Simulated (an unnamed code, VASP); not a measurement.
**SnSe2 in VASP and in the unnamed code**

The input POSCAR:

```
SnSe2
1.0
    3.7201367107      0.0000000000      0.0000000000
   -1.8600683554      3.2217328970      0.0000000000
    0.0000000000      0.0000000000     30.0650267632
Sn Se
1 2
Direct
    0.0000000000      0.0000000000      0.2993511388
    0.3333333333      0.6666666667      0.3528865954
    0.6666666667      0.3333333333      0.2458156822
```

File INCAR.step1:

```
SYSTEM = SnSe2
  PREC = Accurate
  ENCUT = 520
  EDIFF = 1E-5
  ISMEAR = 0
  SIGMA = 0.01
  LREAL = .False.
  LASPH = .True.
  NELM = 100
  ALGO = Normal
  ISIF = 2
  LWAVE = .True.
  LCHARG = .False.
  LDIPOL = .True.
  IDIPOL = 3
  DIPOL = 0.5 0.5 0.299
  NBANDS = 20
  GGA = PE
```

File INCAR.step2:

```
SYSTEM = SnSe2
  PREC = Accurate
  ENCUT = 520
  EDIFF = 1E-6
  ISMEAR = 0
  SIGMA = 0.01
  LREAL = .False.
  LASPH = .True.
  NELM = 100
  ALGO = Normal
  ISIF = 2
  LWAVE = .False.
  LCHARG = .False.
  LDIPOL = .True.
  IDIPOL = 3
  DIPOL = 0.5 0.5 0.299
  GGA = PE
  LHFCALC = .True.
  HFSCREEN = 0.2079
  PRECFOCK = Normal
  NBANDS = 20
  ISTART = 1
```

The input KPOINTS:

```
regular mesh
0
Gamma
  6 6 1
  0 0 0
```

Input for the unnamed code:

```yaml
crystal:
  lattice:
    - [3.7201367107, 0.0, 0.0]
    - [-1.8600683554, 3.221732897, 0.0]
    - [0.0, 0.0, 30.0650267632]
  atoms:
    - { symbol: Sn, position: [0.0, 0.0, 0.2993511388] }
    - { symbol: Se, position: [0.3333333333, 0.6666666667, 0.3528865954] }
    - { symbol: Se, position: [0.6666666667, 0.3333333333, 0.2458156822] }
  periodic: [true, true, false]
kpoints:
  mp_grid: { grid: [6, 6, 1] }
  band_path:
    path:
      - [0.0, 0.0, 0.0]
      - [0.5, 0.0, 0.0]
      - [0.3333333333, 0.3333333333, 0.0]
      - [0.0, 0.104167, 0.0]
      - [0.0, 0.5, 0.0]
    npoints: 1
hamiltonian:
  xc: hse06
scf:
  occupations: { method: fixed }
  n_extra_bands: 4
output:
  forces: true
  stress: true
  eigenvalues: true
  write_density: true
  write_potential: true
  elf: true
  volumetric_format: npy
```

Change from the starting cell: hydrostatic strain -3.0%.

Alike in both runs: task single point; functional HSE06; k mesh 6 × 6 × 1; no spin polarisation.

|  | VASP | unnamed code |
| --- | --- | --- |
| version | VASP 6.6.1 | unnamed code |
| potentials or method | VASP PAW PBE potentials, release 64 (Sn_d, Se) | plane waves, PAW |
| plane-wave cutoff (eV) | 520 | 420 |
| occupations | gaussian, width 0.01 eV | fixed |
| valence electrons in the cell | 26 | 46 |

The unnamed code gave:

- gap on the k mesh at the Fermi level (eV): 1.39
- rms of the force components (eV/Å): 0.069

Q: What did VASP give for the same quantities?

A: gap on the k mesh at the Fermi level (eV): 1.40; rms of the force components (eV/Å): 0.076.

Atom by atom the forces differ by 0.007 eV/Å (rms over components). VASP's potentials hold 26 valence electrons a cell and the unnamed code's 46, so a difference there can come from the potentials and not from the codes. The unnamed code's warnings: stress exchange threshold loose, stress scf threshold loose.

How long it took:

|  | VASP | unnamed code |
| --- | --- | --- |
| wall time | not given | 90 s |
| run on | 1 core | 4 threads |
| processor | Intel Xeon Platinum 8375C (Ice Lake) | Intel Xeon 6975P-C (Granite Rapids) |
| launch command | `mpirun -np 1 vasp_std > vasp.out` | `dft run input.yaml --threads 4 --pin off --max-ram 5529MiB --backend cpu --events-out ev --progress --plain --runs-dir out` |

Each time is that of a single run on a host shared with other jobs, which can slow it. A time includes anything else that the run computed. The unnamed code was a development build.
